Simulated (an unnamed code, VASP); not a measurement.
Two plane-wave programs on Sb

File INCAR:

```
PREC     = Accurate       # precision mode
ENCUT    = 600            # plane-wave cutoff, eV
EDIFF    = 1E-7           # SCF threshold, eV
ISMEAR   = 0              # smearing method
SIGMA    = 0.1            # smearing width, eV
LREAL    = F              # projectors in reciprocal space
LASPH    = T              # aspherical terms in the spheres
NELM     = 80             # most SCF steps
ALGO     = Normal         # electronic algorithm
ISIF     = 3              # what is computed and relaxed
LWAVE    = F              # write WAVECAR
LCHARG   = F              # write CHGCAR
GGA      = PE             # functional
IBRION   = 2              # ionic algorithm
NSW      = 90             # ionic steps
EDIFFG   = -0.04          # ionic threshold
```

The input KPOINTS:

```
regular mesh
0
Gamma
  4 4 4
```

File POSCAR:

```
Sb
1.0
    2.9885618200     -6.3739824600      0.0000000000
    2.9885618200      6.3739824600      0.0000000000
    0.0000000000      0.0000000000      4.2477171800
Sb
6
Direct
    0.1019200500      0.3216338200      0.5000000000
    0.8980799500      0.6783661800      0.5000000000
    0.3216338200      0.1019200500      0.5000000000
    0.6783661800      0.8980799500      0.5000000000
    0.0000000000      0.5000000000      0.0000000000
    0.5000000000      0.0000000000      0.0000000000
```

Input for the unnamed code:

```yaml
crystal:
  lattice:
    - [2.98856182, -6.37398246, 0.0]
    - [2.98856182, 6.37398246, 0.0]
    - [0.0, 0.0, 4.24771718]
  atoms:
    - { symbol: Sb, position: [0.10192005, 0.32163382, 0.5] }
    - { symbol: Sb, position: [0.89807995, 0.67836618, 0.5] }
    - { symbol: Sb, position: [0.32163382, 0.10192005, 0.5] }
    - { symbol: Sb, position: [0.67836618, 0.89807995, 0.5] }
    - { symbol: Sb, position: [0.0, 0.5, 0.0] }
    - { symbol: Sb, position: [0.5, 0.0, 0.0] }
basis:
  ecutwfc: 420
kpoints:
  mp_grid: { grid: [4, 4, 4] }
hamiltonian:
  xc: pbe
scf:
  occupations: { method: gaussian, width: 0.1 }
  lower_state_search: "off"
output:
  forces: true
  stress: true
  eigenvalues: true
relax:
  adjacent_minimum: "off"
  f_tol: 0.04
  max_steps: 70
  cell: { stress_tol: 0.4 }
```

Alike in both runs: task relaxation of cell and atoms; functional PBE; k mesh 4 × 4 × 4; occupations gaussian, width 0.1 eV; no spin polarisation.

|  | VASP | unnamed code |
| --- | --- | --- |
| version | VASP 6.6.1 | unnamed code |
| potentials or method | VASP PAW PBE potentials, release 64 (Sb), cutoff 600 eV | scalar-relativistic, plane waves, PAW |
| valence electrons in the cell | 30 | 90 |

The unnamed code gave:

| Item | Value |
| --- | --- |
| gap on the k mesh at the Fermi level, each at its own relaxed structure (eV) | none |
| relaxed volume (Å³/atom) | 33.51 |
| relaxed cell length with the largest relative difference (Å) | 4.575 |

Question: What did VASP give for the same quantities?

Answer: gap on the k mesh at the Fermi level, each at its own relaxed structure (eV): none; relaxed volume (Å³/atom): 33.58; relaxed cell length with the largest relative difference (Å): 4.585.

A gap of «none» marks a metal or a gap that the smearing closes. VASP's potentials hold 30 valence electrons a cell and the unnamed code's 90, so a difference there can come from the potentials and not from the codes.

The k mesh is coarse, so the values compare programs but aren't converged. Spin-orbit coupling is off throughout. Noted on VASP's run: the volume moved by over 15 %.

Cost of the runs:

|  | unnamed code | VASP |
| --- | --- | --- |
| wall time | 81 s | not given |
| run on | 1 thread | 1 core |
| processor | Arm Neoverse V2 | Intel Xeon 6975P-C |
| launch command | `dft run input.yaml --threads 1 --pin off --max-ram 2560MiB --backend cpu --events-out ev --progress --plain --runs-dir out` | `mpirun -np 1 vasp_std > vasp.out` |

Each time is that of a single run on a shared host, so it is rough. The unnamed code's time covers its whole relaxation, of 9 steps. The unnamed code was a development build.
